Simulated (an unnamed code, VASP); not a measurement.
# Two plane-wave programs on Sr

```
Sr
1.0
     1.83546    3.17910    0.00000
    -1.83546    3.17910    0.00000
     0.00000    0.00000   11.88767
Sr
4
Direct
  0.00000 0.00000 0.00000
  0.00000 0.00000 0.50000
  0.33333 0.33334 0.75000
  0.66666 0.66667 0.25000
```

Alike in both runs: task single point; functional r2SCAN; k mesh 11 × 11 × 3; no spin polarisation.

|  | VASP | unnamed code |
| --- | --- | --- |
| version | VASP 6.6.1 | unnamed code |
| potentials or method | VASP PAW PBE potentials, release 64 (Sr_sv) | PAW plane waves |
| plane-wave cutoff (eV) | 520 | 500 |
| occupations | fermi-dirac, width 0.1 eV | fermi-dirac |
| valence electrons in the cell | 40 | 40 |

```tsv
	VASP	unnamed code	unnamed code less VASP
pressure (GPa)	11.8	11.8	-0.08
traceless stress, the component that is largest in VASP (GPa)	0.52	0.52	+0.001
```

VASP's potentials were made for PBE, not for r2SCAN. The unnamed code's warnings: structure snapped to symmetry.
